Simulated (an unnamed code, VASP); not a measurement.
## Two plane-wave programs on Sr2Ga

Contents of INCAR:

```
  PREC = Accurate
  ENCUT = 520
  EDIFF = 1E-7
  ISMEAR = 0
  SIGMA = 0.1
  LREAL = F
  LASPH = T
  NELM = 100
  ALGO = Fast
  ISIF = 2
  LWAVE = F
  LCHARG = F
  GGA = PE
  NBANDS = 42
```

Contents of KPOINTS:

```
Automatic mesh
0
Gamma
  6 6 10
```

Contents of POSCAR:

```
Sr2Ga
1.0
    7.9422221202      0.0000000000      0.0000000000
    0.0000000000      7.9422221202      0.0000000000
    0.0000000000      0.0000000000      4.2963546349
Sr Ga
4 2
Direct
    0.2859589926      0.2859589926      0.0000000000
    0.7140410074      0.7140410074      0.0000000000
    0.2140410074      0.7859589926      0.5000000000
    0.7859589926      0.2140410074      0.5000000000
    0.0000000000      0.0000000000      0.0000000000
    0.5000000000      0.5000000000      0.5000000000
```

Input for the unnamed code:

```yaml
crystal:
  lattice:
    - [7.9422221202, 0.0, 0.0]
    - [0.0, 7.9422221202, 0.0]
    - [0.0, 0.0, 4.2963546349]
  atoms:
    - { symbol: Sr, position: [0.2859589926, 0.2859589926, 0.0] }
    - { symbol: Sr, position: [0.7140410074, 0.7140410074, 0.0] }
    - { symbol: Sr, position: [0.2140410074, 0.7859589926, 0.5] }
    - { symbol: Sr, position: [0.7859589926, 0.2140410074, 0.5] }
    - { symbol: Ga, position: [0.0, 0.0, 0.0] }
    - { symbol: Ga, position: [0.5, 0.5, 0.5] }
basis:
  ecutwfc: 420
kpoints:
  mp_grid: { grid: [6, 6, 10] }
  band_path:
    path:
      - [[0.0, 0.0, 0.0], [0.0, 0.5, 0.0], [0.5, 0.5, 0.0], [0.0, 0.0, 0.0], [0.0, 0.0, 0.5], [0.0, 0.5, 0.5], [0.5, 0.5, 0.5], [0.0, 0.0, 0.5]]
      - [[0.0, 0.5, 0.0], [0.0, 0.5, 0.5]]
      - [[0.5, 0.5, 0.0], [0.5, 0.5, 0.5]]
    npoints: 14
hamiltonian:
  xc: pbe
scf:
  occupations: { method: gaussian, width: 0.1 }
  n_extra_bands: 15
output:
  forces: true
  stress: true
  eigenvalues: true
  populations: true
  dos: { projected: true, de: 0.02, nscf_kmesh: { grid: [8, 8, 12] } }
  bader: true
  write_density: true
  write_potential: true
  elf: true
  volumetric_format: npy
```

Alike in both runs: task single point; functional PBE; k mesh 6 × 6 × 10; occupations gaussian, width 0.1 eV; no spin polarisation.

```csv
,VASP,unnamed code
version,VASP 6.6.1,unnamed code
potentials or method,"VASP PAW PBE potentials, release 64 (Sr_sv, Ga_d)","scalar-relativistic, plane waves, PAW"
plane-wave cutoff (eV),520,420
valence electrons in the cell,66,66
```

```csv
,VASP,unnamed code,unnamed code less VASP
gap on the k mesh at the Fermi level (eV),none,none,-
pressure (GPa),0.0,0.0,-0.04
```

A gap of «none» marks a metal or a gap that the smearing closes.

Time and hardware:

- unnamed code: 103 s of wall time on 1 thread of an Intel Xeon 6975P-C (Granite Rapids), started by `dft run input.yaml --threads 1 --pin off --max-ram 2560MiB --backend cpu --events-out ev --progress --plain --runs-dir out`.

Each run was timed once on a shared host, so it is rough. A run may also have computed things that aren't shown. The unnamed code was a development build.
